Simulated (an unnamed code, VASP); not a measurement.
Mg2BeS3: VASP beside the unnamed code

Contents of INCAR:

```
PREC = Accurate
ENCUT = 600
EDIFF = 1E-7
ISMEAR = 0
SIGMA = 0.1
LREAL = F
LASPH = T
NELM = 120
ALGO = Normal
ISIF = 3
LWAVE = F
LCHARG = F
GGA = PE
IBRION = 2
NSW = 100
EDIFFG = -0.01
GGA_COMPAT = F
NELMIN = 4
```

File KPOINTS:

```
regular mesh
0
Gamma
  12 12 6
```

POSCAR

```
Mg2BeS3
1.0
    4.9607440499      0.0000000000      0.0000000000
   -2.4803720249      4.2961303689      0.0000000000
    0.0000000000      0.0000000000      8.3515472978
Mg Be S
2 1 3
Direct
    0.3333333333      0.6666666667      0.5000000000
    0.6666666667      0.3333333333      0.5000000000
    0.0000000000      0.0000000000      0.0000000000
    0.0000000000      0.0000000000      0.2230530654
    0.0000000000      0.0000000000      0.7769469346
    0.0000000000      0.0000000000      0.5000000000
```

Input for the unnamed code:

```yaml
crystal:
  lattice:
    - [4.9607440499, 0.0, 0.0]
    - [-2.4803720249, 4.2961303689, 0.0]
    - [0.0, 0.0, 8.3515472978]
  atoms:
    - { symbol: Mg, position: [0.3333333333, 0.6666666667, 0.5] }
    - { symbol: Mg, position: [0.6666666667, 0.3333333333, 0.5] }
    - { symbol: Be, position: [0.0, 0.0, 0.0] }
    - { symbol: S, position: [0.0, 0.0, 0.2230530654] }
    - { symbol: S, position: [0.0, 0.0, 0.7769469346] }
    - { symbol: S, position: [0.0, 0.0, 0.5] }
basis:
  ecutwfc: 420
kpoints:
  mp_grid: { grid: [12, 12, 6] }
hamiltonian:
  xc: pbe
scf:
  occupations: { method: gaussian, width: 0.1 }
output:
  forces: true
  stress: true
  eigenvalues: true
  write_density: true
  write_potential: true
  elf: true
  volumetric_format: npy
relax:
  adjacent_minimum: "off"
  f_tol: 0.01
  max_steps: 80
  cell: { stress_tol: 0.05 }
```

Alike in both runs: task relaxation of cell and atoms; functional PBE; k mesh 12 × 12 × 6; occupations gaussian, width 0.1 eV; no spin polarisation.

|  | VASP | unnamed code |
| --- | --- | --- |
| version | VASP 6.6.1 | unnamed code |
| potentials or method | VASP PAW PBE potentials, release 64 (Mg, Be, S) | scalar-relativistic, plane waves, PAW |
| plane-wave cutoff (eV) | 600 | 420 |
| valence electrons in the cell | 24 | 40 |

|  | VASP | unnamed code | unnamed code less VASP |
| --- | --- | --- | --- |
| gap on the k mesh at the Fermi level, each at its own relaxed structure (eV) | none | none | - |
| relaxed volume (Å³/atom) | 29.78 | 29.85 | +0.064 |
| relaxed length of the cell vector where the two differ most in proportion (Å) | 4.973 | 4.978 | +0.0044 |

A gap of «none» marks a metal or a gap that the smearing closes. VASP's potentials hold 24 valence electrons a cell and the unnamed code's 40, so a difference there can come from the potentials and not from the codes.

How long it took:

|  | VASP | unnamed code |
| --- | --- | --- |
| wall time | not given | 79 s |
| run on | 1 core | 1 thread |
| processor | virtual AMD Turin | Arm Neoverse V1 |
| launch command | `mpirun -np 1 vasp_std > vasp.out` | `dft run input.yaml --threads 1 --pin off --max-ram 2560MiB --backend cpu --events-out ev --progress --plain --runs-dir out` |

Each time is that of a single run on a host shared with other jobs, which can slow it. The unnamed code's time covers its whole relaxation, of 4 steps. The unnamed code was a development build.
